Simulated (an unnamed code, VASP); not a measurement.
**Co in VASP and in the unnamed code**

```xyz
2
Lattice="2.5878 0.0000 0.0000 0.0000 2.5878 0.0000 0.0000 0.0000 2.5878" Properties=species:S:1:pos:R:3 pbc="T T T"
Co    0.0000    0.0000    0.0000
Co    1.2939    1.2939    1.2939
```

Alike in both runs: task single point; functional LDA; k mesh 13 × 13 × 13; occupations fermi-dirac, width 0.05 eV; collinear spin.

|  | VASP | unnamed code |
| --- | --- | --- |
| version | VASP 6.6.1 | unnamed code |
| potentials or method | VASP PAW LDA potentials, release 64 (Co), cutoff 520 eV | plane waves (420 eV) with PAW, scalar-relativistic |
| valence electrons in the cell | 18 | 34 |

The unnamed code gave:

| Property | Result |
| --- | --- |
| net moment per atom (μB) | 1.51 |
| size of the moment on the site where the two differ most (μB) | 1.52 |

Problem. What did VASP give for the same quantities?

Solution. net moment per atom (μB): 1.41; size of the moment on the site where the two differ most (μB): 1.39.

LDA's correlation is that of Perdew and Zunger in VASP and of Perdew and Wang (1992) in the unnamed code. Site moments also hang on the region over which each program counts them. VASP's potentials hold 18 valence electrons a cell and the unnamed code's 34, so a difference there can come from the potentials and not from the codes.
